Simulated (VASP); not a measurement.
Write the native input for VASP 6.6.1 that does the following.

| Quantity | Value |
| --- | --- |
| Task | single point |
| Functional | PBE |
| Potentials or basis | VASP PAW PBE potentials, release 64 (Gd) |
| Cutoff | 600 eV |
| k mesh | 8 × 8 × 6 |
| Occupations | fermi-dirac, width 0.05 eV |
| Spin | collinear spin, ferromagnetic start |
| Starting moments | [7.0, 7.0] μB |
| Dipole correction | no |
| Further INCAR settings | ALGO = Normal; EDIFF = 1e-06; NBANDS = 29 |

The structure of Gd lies in POSCAR:

```
Gd
1.0
    3.6360000000      0.0000000000      0.0000000000
   -1.8180000000      3.1488684000      0.0000000000
    0.0000000000      0.0000000000      5.7830000000
Gd
2
Direct
    0.3333333330      0.6666666670      0.2500000000
    0.6666666670      0.3333333330      0.7500000000
```

These files were run (other wordings do the same):

INCAR

```
PREC = Accurate
ENCUT = 600
EDIFF = 1E-6
ISMEAR = -1
SIGMA = 0.05
LREAL = False
LASPH = True
NELM = 200
ALGO = Normal
ISIF = 2
LWAVE = False
LCHARG = True
ISPIN = 2
MAGMOM = 7 7
LORBIT = 11
LMAXMIX = 6
GGA = PE
LELF = True
LVHAR = True
NBANDS = 29
GGA_COMPAT = False
```

KPOINTS

```
regular mesh
0
Gamma
  8 8 6
```

Potentials or basis: VASP PAW PBE potentials, release 64 (Gd).

Command:

```console
$ cat potpaw_PBE.64/Gd/POTCAR > POTCAR
$ mpirun -np 1 vasp_std > vasp.out
```

Results of the run:

The pressure is 0.6 GPa. The net moment is 15.29 μB per cell. The site moments are Gd +7.00 μB. The valence electrons inside the program's atomic spheres are Gd 15.19.

It took 6.6 min on 1 thread of Intel(R) Xeon(R) Processor (Emerald Rapids), on a shared host, peak memory 0.34 GiB.
